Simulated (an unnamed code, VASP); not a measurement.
One calculation of Ti, two programs

```
Ti
1.0
     0.00000    2.00244    2.00244
     2.00244    0.00000    2.00244
     2.00244    2.00244    0.00000
Ti
1
Cartesian
  0.0000 0.0000 0.0000
```

Alike in both runs: functional LDA; k mesh 13 × 13 × 13; occupations fermi-dirac, width 0.1 eV; no spin polarisation.

The unnamed code relaxed the structure, and its values are those at the end. VASP's run is a single point on that final structure, the one shown.

```csv
,VASP,unnamed code
version,VASP 6.6.1,unnamed code
potentials or method,"VASP PAW LDA potentials, release 64 (Ti_sv), cutoff 520 eV","plane waves (420 eV) with PAW, scalar-relativistic"
valence electrons in the cell,12,12
```

|  | VASP | unnamed code | unnamed code less VASP |
| --- | --- | --- | --- |
| pressure (GPa) | -0.2 | 0.0 | +0.18 |

LDA's correlation is that of Perdew and Zunger in VASP and of Perdew and Wang (1992) in the unnamed code.

How long it took:

- unnamed code: 3.8 s of wall time on 2 threads of an Arm Neoverse V1.

Each time is that of a single run on a host shared with other jobs, which can slow it. The unnamed code's time covers its whole relaxation, of 7 steps. The unnamed code was a development build. These times show the scale of the cost.
